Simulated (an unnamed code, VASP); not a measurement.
# One calculation of C, two programs

The input INCAR:

```
PREC = Accurate
ENCUT = 520
EDIFF = 1E-6
ISMEAR = 0
SIGMA = 0.1
LREAL = F
LASPH = T
NELM = 80
ALGO = Normal
ISIF = 2
LWAVE = F
LCHARG = T
LELF = T
LVHAR = T
NBANDS = 16
```

Contents of KPOINTS:

```
Automatic mesh
0
Gamma
  9 9 4
```

Contents of POSCAR:

```
C
1.0
    2.5200000000      0.0000000000      0.0000000000
   -1.2600000000      2.1823840175      0.0000000000
    0.0000000000      0.0000000000      4.1800000000
C
4
Direct
    0.3333333333      0.6666666667      0.0000000000
    0.6666666667      0.3333333333      0.5000000000
    0.3333333333      0.6666666667      0.3740000000
    0.6666666667      0.3333333333      0.8740000000
```

Input for the unnamed code:

```yaml
crystal:
  lattice:
    - [2.52, 0.0, 0.0]
    - [-1.26, 2.1823840175, 0.0]
    - [0.0, 0.0, 4.18]
  atoms:
    - { symbol: C, position: [0.3333333333, 0.6666666667, 0.0] }
    - { symbol: C, position: [0.6666666667, 0.3333333333, 0.5] }
    - { symbol: C, position: [0.3333333333, 0.6666666667, 0.374] }
    - { symbol: C, position: [0.6666666667, 0.3333333333, 0.874] }
basis:
  ecutwfc: 420
kpoints:
  mp_grid: { grid: [9, 9, 4] }
hamiltonian:
  xc: lda
  pseudopotentials: { kind: paw, paw: { folder: soft_1 } }
scf:
  occupations: { method: gaussian, width: 0.1 }
output:
  forces: true
  stress: true
  eigenvalues: true
```

Alike in both runs: task single point; functional LDA; k mesh 9 × 9 × 4; occupations gaussian, width 0.1 eV; no spin polarisation.

```csv
,VASP,unnamed code
version,VASP 6.6.1,unnamed code
potentials or method,"VASP PAW LDA potentials, release 64 (C), cutoff 520 eV","scalar-relativistic, plane waves, PAW"
valence electrons in the cell,16,16
```

```tsv
	VASP	unnamed code	unnamed code less VASP
gap on the k mesh at the Fermi level (eV)	3.11	3.13	+0.023
least direct gap on the mesh (eV)	4.83	4.83	+0.005
pressure (GPa)	-15.9	-17.4	-1.50
traceless stress, the component that is largest in VASP (GPa)	3.17	3.19	+0.013
rms of the force components (eV/Å)	0.054	0.056	+0.0017
```

LDA's correlation is that of Perdew and Zunger in VASP and of Perdew and Wang (1992) in the unnamed code. Atom by atom the forces differ by 0.002 eV/Å (rms over components).

How long it took:

- unnamed code: 0.21 s of wall time on 4 threads of an Intel Xeon 6975P-C (Granite Rapids), started by `dft run input.yaml --threads 4 --pin off --max-ram 10240MiB --backend cpu --events-out ev --progress --plain --runs-dir out`.

Each time is that of a single run on a shared host, so it is rough. A run may also have computed things that aren't shown. The unnamed code was a development build.
